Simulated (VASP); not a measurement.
Crystal: TmHgCl.

```
Tm Hg Cl
1.0
     3.68808    0.00000    0.00000
     0.00000    3.68808    0.00000
     0.00000    0.00000    6.23718
Tm Hg Cl
1 1 1
Direct
  0.00000 0.00000 0.00000
  0.50000 0.50000 0.50000
  0.50000 0.50000 0.00000
```

The cell was built from a structure type or drawn by symmetry, and may not be a known phase.

- Program: VASP 6.6.1
- Task: relaxation of cell and atoms
- Functional: PBE
- Potentials or basis: VASP PAW PBE potentials, release 64 (Tm_3, Hg, Cl), 4f in core
- Cutoff: 500 eV
- k mesh: 6 × 6 × 4
- Occupations: gaussian, width 0.1 eV
- Spin: no spin polarisation

At the start: pressure 0.4 GPa; volume 28.28 Å³/atom.

Problem. Where does the relaxation end?

Solution. Over 5 steps the energy falls by 6.3 meV/atom and the volume is 29.59 Å³/atom (+4.6 %); space group P4/mmm (No. 123, to 0.1 Å) before and after.

Step by step:
| step | energy change (eV) | largest force (eV/Å) | pressure (GPa) | volume (Å³) |
| --- | --- | --- | --- | --- |
| 1 | 0.0000 | 0.0000 | 0.36 | 84.84 |
| 2 | -0.0060 | 0.0000 | 0.31 | 85.62 |
| 3 | -0.0177 | 0.0000 | 0.17 | 87.94 |
| 4 | 0.0028 | 0.0000 | -0.20 | 92.55 |
| 5 | -0.0189 | 0.0000 | 0.10 | 88.76 |

Final structure:
```
Tm Hg Cl
1.0
     3.67953    0.00000    0.00000
     0.00000    3.67953    0.00000
     0.00000    0.00000    6.55616
Tm Hg Cl
1 1 1
Direct
  0.00000 0.00000 0.00000
  0.50000 0.50000 0.50000
  0.50000 0.50000 0.00000
```

Caveat: the run has no spin polarisation.

Timing: the PBE cell relaxation behind this (3 atoms in its input) took 90 s of wall time on one MPI rank of AMD EPYC 9R45 (Zen 5). Launch command: `mpirun -np 1 vasp_std > vasp.out`. The host was shared, so the time is rough.
